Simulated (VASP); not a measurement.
# Tb4WO (P6/mmm) in VASP: a series of runs

Tb4WO is run at these levels: PBE; tasks: relaxation of cell and atoms.

Program: VASP 6.6.1. These are calculated values, not measurements. Logs are shortened: lines on timing, memory, paths and dates and some standing lists are left out, and cuts for length are marked.

### 1 The cell of the first run

Symmetry: P6/mmm, No. 191, hexagonal system. Conventional cell: a = 5.091 Å, b = 5.091 Å, c = 6.603 Å, α = 90.00°, β = 90.00°, γ = 120.00°. Within 3.9 Å of Tb (site symmetry 3m) lie 5 Tb at 2.94 to 3.37 Å and 3 W at 3.36 Å and 3 O at 3.39 Å. W (site symmetry 6/mmm) has 2 O at 3.30 Å and 12 Tb at 3.36 Å within 4.3 Å. Within 4.3 Å of O (site symmetry 6/mmm) lie 2 W at 3.30 Å and 12 Tb at 3.39 Å.

The cell was generated, and may not be a known phase.

### 2 Relaxation of cell and atoms, PBE

INCAR reads:

```
PREC = Accurate ; ENCUT = 600
EDIFF = 1E-7 ; ISMEAR = 0
SIGMA = 0.2 ; LREAL = False
LASPH = True ; NELM = 200
ALGO = Normal ; ISIF = 3
LWAVE = False ; LCHARG = False
GGA = PE ; IBRION = 2
NSW = 36 ; EDIFFG = -0.08
GGA_COMPAT = False ; NELMIN = 4
LMAXMIX = 6
```

KPOINTS reads:

```
Automatic mesh
0
Gamma
  4 4 3
```

POSCAR reads:

```
Tb4WO
1.0
    5.0910487000      0.0000000000      0.0000000000
   -2.5455243500      4.4089775100      0.0000000000
    0.0000000000      0.0000000000      6.6026183000
Tb W O
4 1 1
Direct
    0.3333333300      0.6666666700      0.2451734300
    0.3333333300      0.6666666700      0.7548265700
    0.6666666700      0.3333333300      0.7548265700
    0.6666666700      0.3333333300      0.2451734300
    0.0000000000      0.0000000000      0.0000000000
    0.0000000000      0.0000000000      0.5000000000
```

Potentials or basis: VASP PAW PBE potentials, release 64 (Tb_3, W_sv, O), 4f in core.

Command:

```console
$ cat potpaw_PBE.64/Tb_3/POTCAR potpaw_PBE.64/W_sv/POTCAR potpaw_PBE.64/O/POTCAR > POTCAR
$ mpirun -np 1 vasp_std > vasp.out
```

OUTCAR:

```text
PREC = Accurate
   ENCUT = 600
   EDIFF = 1E-7
   ISMEAR = 0
   LREAL = False
   LASPH = True
   NELM = 200
   ISIF = 3
   GGA = PE
   IBRION = 2
   NSW = 36
   EDIFFG = -0.08
   NELMIN = 4

 ion  position               nearest neighbor table
   1  0.333  0.667  0.245-   4 2.94   4 2.94   4 2.94   2 3.24   5 3.36   5 3.36   5 3.36   2 3.37

   2  0.333  0.667  0.755-   3 2.94   3 2.94   3 2.94   1 3.24   5 3.36   5 3.36   5 3.36   1 3.37

   3  0.667  0.333  0.755-   2 2.94   2 2.94   2 2.94   4 3.24   5 3.36   5 3.36   5 3.36   4 3.37

   4  0.667  0.333  0.245-   1 2.94   1 2.94   1 2.94   3 3.24   5 3.36   5 3.36   5 3.36   3 3.37

   5  0.000  0.000  0.000-   1 3.36   2 3.36   3 3.36   4 3.36   3 3.36   4 3.36   1 3.36   2 3.36
                             3 3.36   4 3.36   1 3.36   2 3.36
   6  0.000  0.000  0.500-

  LATTYP: Found a hexagonal cell.
 ALAT       =     5.0910487000
 C/A-ratio  =     1.2969073150

  Lattice vectors:

 A1 = (   5.0910487000,   0.0000000000,   0.0000000000)
 A2 = (  -2.5455243500,   4.4089775100,   0.0000000000)
 A3 = (   0.0000000000,   0.0000000000,   6.6026183000)

Analysis of symmetry for initial positions (statically):
=====================================================================
 Subroutine PRICEL returns:
 Original cell was already a primitive cell.

 Routine SETGRP: Setting up the symmetry group for a
 hexagonal supercell.

 Subroutine GETGRP returns: Found 24 space group operations
 (whereof 24 operations were pure point group operations)
 out of a pool of 24 trial point group operations.

The static configuration has the point symmetry D_6h.

Analysis of symmetry for dynamics (positions and initial velocities):
=====================================================================
 Subroutine PRICEL returns:
 Original cell was already a primitive cell.

 Routine SETGRP: Setting up the symmetry group for a
 hexagonal supercell.

 Subroutine GETGRP returns: Found 24 space group operations
 (whereof 24 operations were pure point group operations)
 out of a pool of 24 trial point group operations.

The dynamic configuration has the point symmetry D_6h.

 Subroutine INISYM returns: Found 24 space group operations
 (whereof 24 operations are pure point group operations),
 and found     1 'primitive' translations

----------------------------------------------------------------------------------------

                                     Primitive cell

  volume of cell :     148.2045

  direct lattice vectors                    reciprocal lattice vectors
     5.091048700  0.000000000  0.000000000     0.196423185  0.113404979  0.000000000
    -2.545524350  4.408977510  0.000000000     0.000000000  0.226809957  0.000000000
     0.000000000  0.000000000  6.602618300     0.000000000  0.000000000  0.151455067

  length of vectors
     5.091048700  5.091048703  6.602618300     0.226809957  0.226809957  0.151455067

  position of ions in fractional coordinates (direct lattice)
     0.333333330  0.666666670  0.245173430
     0.333333330  0.666666670  0.754826570
     0.666666670  0.333333330  0.754826570
     0.666666670  0.333333330  0.245173430
     0.000000000  0.000000000  0.000000000
     0.000000000  0.000000000  0.500000000

  ion indices of the primitive-cell ions
   primitive index   ion index
                 1           1
                 2           2
                 3           3
                 4           4
                 5           5
                 6           6

----------------------------------------------------------------------------------------

 KPOINTS: Automatic mesh

Automatic generation of k-mesh.
 Grid dimensions read from file:
 generate k-points for:    4    4    3

 Generating k-lattice:

  Cartesian coordinates                     Fractional coordinates (reciprocal lattice)
     0.049105796  0.028351245  0.000000000     0.250000000  0.000000000  0.000000000
     0.000000000  0.056702489  0.000000000     0.000000000  0.250000000  0.000000000
     0.000000000  0.000000000  0.050485022     0.000000000  0.000000000  0.333333333

  Length of vectors
     0.056702489  0.056702489  0.050485022

  Shift w.r.t. Gamma in fractional coordinates (k-lattice)
     0.000000000  0.000000000  0.000000000

 Subroutine IBZKPT returns following result:
 ===========================================

 Found      8 irreducible k-points:

 Following reciprocal coordinates:
            Coordinates               Weight
  0.000000  0.000000  0.000000      1.000000
  0.250000  0.000000  0.000000      6.000000
  0.500000  0.000000  0.000000      3.000000
  0.250000  0.250000  0.000000      6.000000
  0.000000  0.000000  0.333333      2.000000
  0.250000  0.000000  0.333333     12.000000
  0.500000  0.000000  0.333333      6.000000
  0.250000  0.250000  0.333333     12.000000
   k-points           NKPTS =      8   k-points in BZ     NKDIM =      8   number of bands    NBANDS=     33
   number of dos      NEDOS =    301   number of ions     NIONS =      6
   total plane-waves  NPLWV =  95256
   dimension x,y,z NGX =    42 NGY =   42 NGZ =   54
   dimension x,y,z NGXF=    84 NGYF=   84 NGZF=  108
   ions per type =               4   1   1
   NGX,Y,Z   is equivalent  to a cutoff of  13.71, 13.71, 13.60 a.u.
   NGXF,Y,Z  is equivalent  to a cutoff of  27.43, 27.43, 27.19 a.u.
 SYSTEM =  unknown system
   PREC   = accura    normal or accurate (medium, high low for compatibility)
   ISTART =      0    job   : 0-new  1-cont  2-samecut
   ICHARG =      2    charge: 1-file 2-atom 10-const
   ISPIN  =      1    spin polarized calculation?
   LNONCOLLINEAR =      F non collinear calculations
   LSORBIT =      F    spin-orbit coupling
   LASPH  =      T    aspherical Exc in radial PAW
   ENCUT  =  600.0 eV  44.10 Ry    6.64 a.u.  10.17 10.17 13.19*2*pi/ulx,y,z
   NELM   =    200;   NELMIN=  4; NELMDL= -5     # of ELM steps
   EDIFF  = 0.1E-06   stopping-criterion for ELM
   LREAL  =      F    real-space projection
   EDIFFG = -.8E-01   stopping-criterion for IOM
   NSW    =     36    number of steps for IOM
   IBRION =      2    ionic relax: 0-MD 1-quasi-New 2-CG
   NFREE  =      1    steps in history (QN), initial steepest desc. (CG)
   ISIF   =      3    stress and relaxation
   ISYM   =      2    0-nonsym 1-usesym 2-fastsym
   POTIM  = 0.5000    time-step for ionic-motion
   TEBEG  =    0.0;   TEEND  =   0.0 temperature during run
   PSTRESS=    0.0 pullay stress
   NELECT =      56.0000    total number of electrons
   NUPDOWN=      -1.0000    fix difference up-down
   EMIN   =  10.00;   EMAX   =-10.00  energy-range for DOS
   EFERMI =   0.00;   METHOD = LEGACY
   ISMEAR =     0;   SIGMA  =   0.20  broadening in eV -4-tet -1-fermi 0-gaus
   EFERMI_NEDOS =   21; number of points for ismear=-14 and -15
   IALGO  =     38    algorithm
   IMIX   =      4    mixing-type and parameters
     AMIX     =   0.40;   BMIX     =  1.00
     AMIX_MAG =   1.60;   BMIX_MAG =  1.00
  volume/ion in A,a.u.               =      24.70       166.69
  Fermi-wavevector in a.u.,A,eV,Ry     =   1.183542  2.236570 19.058661  1.400772
  Thomas-Fermi vector in A             =   2.319774
   LORBIT       =      0    0 simple, 1 ext, 2 COOP (PROOUT), +10 PAW based schemes
   GGA     = PE    functional components
   LHFCALC =     F    Hartree Fock is set to
   AEXX    =    0.0000 exact exchange contribution
   IVDW    =     0    specifies the selected vdW correction
   LEPSILON=     F    determine dielectric tensor
   LRPA    =     F    only Hartree local field effects (RPA)
 conjugate gradient relaxation of ions
 non-spin polarized calculation
 Gauss-broadening in eV      SIGMA  =   0.20
  energy-cutoff  :      600.00
  volume of cell :      148.20
 maximum number of plane-waves:      4965
 NGX is ok and might be reduce to    42
   NGX = 21   NGY = 21   NGZ = 27

--------------------------------------- Ionic step        1  -------------------------------------------

 number of electron      55.9999994 magnetization

 Free energy of the ion-electron system (eV)
  ---------------------------------------------------
  ext. energy  EPLUGINS =         0.00000000
  ---------------------------------------------------
  free energy    TOTEN  =       -32.04595529 eV

  energy without entropy =      -31.89361114  energy(sigma->0) =      -31.96978321

------------------------ aborting loop because EDIFF is reached ----------------------------------------

  FORCE on cell =-STRESS in cart. coord.  units (eV):
  Direction    XX          YY          ZZ          XY          YZ          ZX
  --------------------------------------------------------------------------------------
  -------------------------------------------------------------------------------------
  Total       -4.4551414     -4.4551414     -5.5649753      0.0000000      0.0000000      0.0000000
  in kB      -48.1626919    -48.1626920    -60.1606465      0.0000000      0.0000000      0.0000000
  external PRESSURE =     -52.1620101 kB  Pullay stress =       0.0000000 kB

 VOLUME and BASIS-vectors are now :
 -----------------------------------------------------------------------------
  energy-cutoff  :      600.00
  volume of cell :      148.20
      direct lattice vectors                 reciprocal lattice vectors
     5.091048700  0.000000000  0.000000000     0.196423185  0.113404979  0.000000000
    -2.545524350  4.408977510  0.000000000     0.000000000  0.226809957  0.000000000
     0.000000000  0.000000000  6.602618300     0.000000000  0.000000000  0.151455067

 POSITION                                       TOTAL-FORCE (eV/Angst)
 -----------------------------------------------------------------------------------
     -0.00000      2.93932      1.61879        -0.000000      0.000000     -0.618841
     -0.00000      2.93932      4.98383        -0.000000      0.000000      0.618841
      2.54552      1.46966      4.98383        -0.000000     -0.000000      0.618841
      2.54552      1.46966      1.61879         0.000000     -0.000000     -0.618841
      0.00000      0.00000      0.00000         0.000000      0.000000      0.000000
      0.00000      0.00000      3.30131         0.000000      0.000000      0.000000
 -----------------------------------------------------------------------------------
    total drift:                                0.000000      0.000000      0.000000
[... 70 lines left out ...]
 POSITION                                       TOTAL-FORCE (eV/Angst)
 -----------------------------------------------------------------------------------
     -0.00000      2.85487      1.53787         0.000000     -0.000000     -0.106877
     -0.00000      2.85487      4.82779        -0.000000      0.000000      0.106877
      2.47239      1.42744      4.82779        -0.000000      0.000000      0.106877
      2.47239      1.42744      1.53787         0.000000     -0.000000     -0.106877
      0.00000      0.00000      0.00000         0.000000     -0.000000      0.000000
     -0.00000      0.00000      3.18283         0.000000      0.000000      0.000000
 -----------------------------------------------------------------------------------
    total drift:                               -0.000000      0.000000      0.000000

  FREE ENERGIE OF THE ION-ELECTRON SYSTEM (eV)
  ---------------------------------------------------
  free  energy   TOTEN  =       -32.3168697239 eV

  energy  without entropy=      -32.1723921277  energy(sigma->0) =      -32.24463093

--------------------------------------- Ionic step        4  -------------------------------------------

 number of electron      56.0000004 magnetization

 Free energy of the ion-electron system (eV)
  ---------------------------------------------------
  ext. energy  EPLUGINS =         0.00000000
  ---------------------------------------------------
  free energy    TOTEN  =       -32.32049507 eV

  energy without entropy =      -32.17096570  energy(sigma->0) =      -32.24573039

 E-fermi :   4.4285     XC(G=0): -10.8436

 val. band max:        4.3665021321   @ k =   0.2500   0.0000   0.0000
 cond. band min:       4.4640650838   @ k =   0.2500   0.2500   0.0000
 fundamental gap:      0.0975629517
 Fermi energy:         4.4285207540

 k-point     1 :       0.0000    0.0000    0.0000
  band No.  band energies     occupation
      1     -68.9840      2.00000
      2     -33.2648      2.00000
      3     -33.0693      2.00000
      4     -33.0693      2.00000
      5     -18.8365      2.00000
      6     -18.8365      2.00000
[... 25 lines left out ...]
     32       5.9774      0.00000
     33       5.9774      0.00000
[... 263 lines left out ...]
 VOLUME and BASIS-vectors are now :
 -----------------------------------------------------------------------------
  energy-cutoff  :      600.00
  volume of cell :      135.12
      direct lattice vectors                 reciprocal lattice vectors
     4.959039826  0.000000000  0.000000000     0.201651940  0.116423802  0.000000000
    -2.479519913  4.294654471  0.000000000     0.000000000  0.232847603 -0.000000000
    -0.000000000  0.000000000  6.344376529     0.000000000 -0.000000000  0.157619901

 POSITION                                       TOTAL-FORCE (eV/Angst)
 -----------------------------------------------------------------------------------
     -0.00000      2.86310      1.52749         0.000000     -0.000000     -0.036292
     -0.00000      2.86310      4.81689        -0.000000      0.000000      0.036292
      2.47952      1.43155      4.81689        -0.000000      0.000000      0.036292
      2.47952      1.43155      1.52749         0.000000     -0.000000     -0.036292
     -2.47952      4.29465      0.00000         0.000000     -0.000000      0.000000
     -0.00000      0.00000      3.17219         0.000000      0.000000      0.000000
 -----------------------------------------------------------------------------------
    total drift:                               -0.000000      0.000000      0.000000

  FREE ENERGIE OF THE ION-ELECTRON SYSTEM (eV)
  ---------------------------------------------------
  free  energy   TOTEN  =       -32.3204950696 eV

  energy  without entropy=      -32.1709657041  energy(sigma->0) =      -32.24573039

 reached required accuracy - stopping structural energy minimisation
```

Run time: 2.2 min. Hardware: 1 thread of Intel Xeon 6975P-C (Granite Rapids), shared host; peak memory 0.32 GiB.

Results:

```
Free energy                           : -32.3205 eV
Relaxed volume                        : 22.52 Å³/atom
Relaxed cell                          : a = 4.959 Å, b = 4.959 Å, c = 6.344 Å, α = 90.00°, β = 90.00°, γ = 120.00°
Space group after relaxing (to 0.1 Å) : P6/mmm (No. 191)
Energy gained by relaxing             : 45.8 meV/atom
Ionic steps                           : 4
Pressure after relaxing               : 0.1 GPa
Largest force after relaxing          : 0.036 eV/Å
Band gap on the k mesh                : zero (bands 28 and 29 overlap by 0.75 eV)
```

Forces in eV/Å, atoms in the order of the input:
```
Tb   0.000  0.000 -0.036
Tb   0.000  0.000  0.036
Tb   0.000  0.000  0.036
Tb   0.000  0.000 -0.036
W    0.000  0.000  0.000
O    0.000  0.000  0.000
```

Stress tensor (GPa, compression positive):
```
 0.12  0.00  0.00
 0.00  0.12  0.00
 0.00  0.00 -0.03
```

Step by step:
```csv
step,energy change (eV),largest force (eV/Å),pressure (GPa),volume (Å³)
1,0.0000,0.6188,-5.22,148.20
2,-0.2518,0.0554,1.94,131.61
3,-0.2709,0.1069,0.19,134.79
4,-0.2745,0.0363,0.07,135.12
```

Final structure:
```
Tb W O
1.0
     4.95904    0.00000    0.00000
    -2.47952    4.29465    0.00000
     0.00000    0.00000    6.34438
Tb W O
4 1 1
Direct
  0.33333 0.66667 0.24076
  0.33333 0.66667 0.75924
  0.66667 0.33333 0.75924
  0.66667 0.33333 0.24076
  0.00000 0.00000 0.00000
  0.00000 0.00000 0.50000
```

Levels at points of the mesh, in eV from the Fermi level:
```
           k point  band 26  band 27  band 28  band 29  band 30  band 31
(0.00, 0.00, 0.00)    -0.82     0.16     0.31     0.73     0.73     0.73
(0.50, 0.00, 0.00)    -0.82    -0.76    -0.20     0.27     0.39     0.42
```

Caveat: spin-orbit coupling is left out, which moves the levels of the heavy elements; the 4f electrons are frozen in the core, so they carry no moment and show no levels; the run has no spin polarisation; the relaxation stopped at a loose force limit of 0.08 eV/Å, so its end isn't a converged minimum.

(Part 1 of 2 ends here.)

The gap in the log of VASP goes by the Fermi energy; the results here count the filled bands.